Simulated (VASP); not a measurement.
Crystal: Ho2O.

```
Ho O
1.0
     4.39973   -2.51437    0.00000
     4.39973    2.51437    0.00000
    -3.16841    0.00000    5.16503
Ho O
4 2
Direct
  0.75286 0.57801 0.74045
  0.42199 0.24714 0.75955
  0.57801 0.75286 0.24045
  0.24714 0.42199 0.25955
  0.91523 0.08477 0.25000
  0.08477 0.91523 0.75000
```

The cell was generated, and may not be a known phase.

* Program: VASP 6.6.1
* Task: relaxation of cell and atoms
* Functional: PBE
* Potentials or basis: VASP PAW PBE potentials, release 64 (Ho_3, O), 4f in core
* Cutoff: 600 eV
* k mesh: 4 × 4 × 3
* Occupations: gaussian, width 0.2 eV
* Spin: no spin polarisation

At the start: pressure 3.4 GPa; volume 19.05 Å³/atom.

Problem. How do energy, volume and symmetry change on relaxing?

Solution. Over 28 steps the energy falls by 1781.1 meV/atom and the volume is 19.53 Å³/atom (+2.6 %); space group C2/c (No. 15, to 0.1 Å) before, Fddd (No. 70, to 0.1 Å).

Step by step:
```tsv
step	energy change (eV)	largest force (eV/Å)	pressure (GPa)	volume (Å³)
1	0.0000	1.5439	3.44	114.28
2	-1.1847	1.3973	-0.24	120.83
3	-2.1723	0.5601	-4.64	130.73
4	-2.8906	0.8440	-4.03	129.11
5	-3.3130	1.5814	-2.73	126.61
6	-4.3575	2.0438	-1.23	121.92
7	-6.0998	3.0010	10.72	104.97
8	-6.7421	2.5218	8.73	106.76
9	-7.3213	1.9417	6.34	109.97
10	-8.0005	1.8212	1.75	114.22
11	-8.8610	1.5463	-6.47	125.56
12	-8.9030	1.4740	-7.64	128.04
13	-9.4808	0.8677	-2.87	122.12
14	-9.5616	0.4789	0.34	119.10
15	-9.7204	0.4030	0.51	118.57
16	-10.1106	0.5596	1.64	116.66
17	-10.2234	1.2664	7.15	111.40
18	-10.3286	0.8777	4.32	113.75
19	-10.4601	0.7235	2.51	115.18
20	-10.5657	0.4944	-0.52	118.12
21	-10.5663	0.5058	-0.35	117.92
22	-10.5972	0.4438	-0.15	117.60
23	-10.6554	0.2885	0.51	116.63
24	-10.6166	0.2201	2.11	114.60
25	-10.6649	0.1989	0.98	115.99
26	-10.6775	0.1450	-0.05	117.01
27	-10.6800	0.1084	-0.74	117.73
28	-10.6864	0.0734	-0.36	117.19
```

Final structure:
```
Ho O
1.0
     5.22790   -3.31095   -0.51892
     5.22790    3.31095   -0.51892
    -4.86797    0.00000    3.86844
Ho O
4 2
Direct
  0.88990 0.63806 0.74862
  0.36194 0.11010 0.75138
  0.63806 0.88990 0.24862
  0.11010 0.36194 0.25139
  0.87753 0.12247 0.25000
  0.12247 0.87753 0.75000
```

Caveat: the k points lie up to 0.36 Å⁻¹ apart in the final cell, too coarse for converged energies and pressures of a metal; a cell axis changed by over 15 % at a fixed basis, so the end point is rough; the run has no spin polarisation; the relaxation stopped at a loose force limit of 0.08 eV/Å, so its end isn't a converged minimum.

Time and hardware: the PBE cell relaxation behind this (6 atoms in its input) took 18 min on one MPI rank of Intel Xeon 6975P-C (Granite Rapids). The command was `mpirun -np 1 vasp_std > vasp.out`. The host was shared with other jobs, which can slow a run.
